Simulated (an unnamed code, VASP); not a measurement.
**One calculation of PbSe, two programs**

```xyz
4
Lattice="2.1377 -5.9968 0.0000 2.1377 5.9968 0.0000 0.0000 0.0000 4.4335" Properties=species:S:1:pos:R:3 pbc="T T T"
Pb    2.1377   -1.5404    3.3251
Pb    2.1377    1.5404    1.1084
Se    2.1377   -4.3499    3.3251
Se    2.1377    4.3499    1.1084
```

Alike in both runs: task single point; functional PBE-based screened hybrid with a share of 1.0 of exact exchange and HFSCREEN = 0.5; k mesh 4 × 4 × 4; no spin polarisation.

|  | VASP | unnamed code |
| --- | --- | --- |
| version | VASP 6.6.1 | unnamed code |
| potentials or method | VASP PAW PBE potentials, release 64 (Pb_d, Se) | plane waves |
| plane-wave cutoff (eV) | 520 | 420 |
| occupations | gaussian, width 0.01 eV | fixed |
| valence electrons in the cell | 40 | 60 |

```tsv
	VASP	unnamed code	unnamed code less VASP
gap on the k mesh at the Fermi level (eV)	2.01	1.95	-0.062
pressure (GPa)	-1.7	-1.4	+0.33
traceless stress, the component that is largest in VASP (GPa)	-0.55	-0.61	-0.065
rms of the force components (eV/Å)	0.207	0.193	-0.0136
```

VASP's potentials were made for PBE, not for PBE-based screened hybrid. Atom by atom the forces differ by 0.014 eV/Å (rms over components). VASP's potentials hold 40 valence electrons a cell and the unnamed code's 60, so a difference there can come from the potentials and not from the codes. The unnamed code's warnings: stress exchange threshold loose, stress scf threshold loose.

Neither program's run includes spin-orbit coupling.

How long it took:

|  | VASP | unnamed code |
| --- | --- | --- |
| wall time | not given | 99 s |
| run on | 4 cores (one MPI rank each) | 4 threads |
| processor | Intel Xeon Platinum 8488C (Sapphire Rapids) | Arm Neoverse N1 |
| launch command | `mpirun -np 4 vasp_std > vasp.out` | `dft run input.yaml --threads 4 --pin off --max-ram 4608MiB --backend cpu --events-out ev --progress --plain --runs-dir out` |

Each time is that of a single run on a host shared with other jobs, which can slow it. A run may also have computed things that aren't shown. The unnamed code was a development build. These times show the scale of the cost.
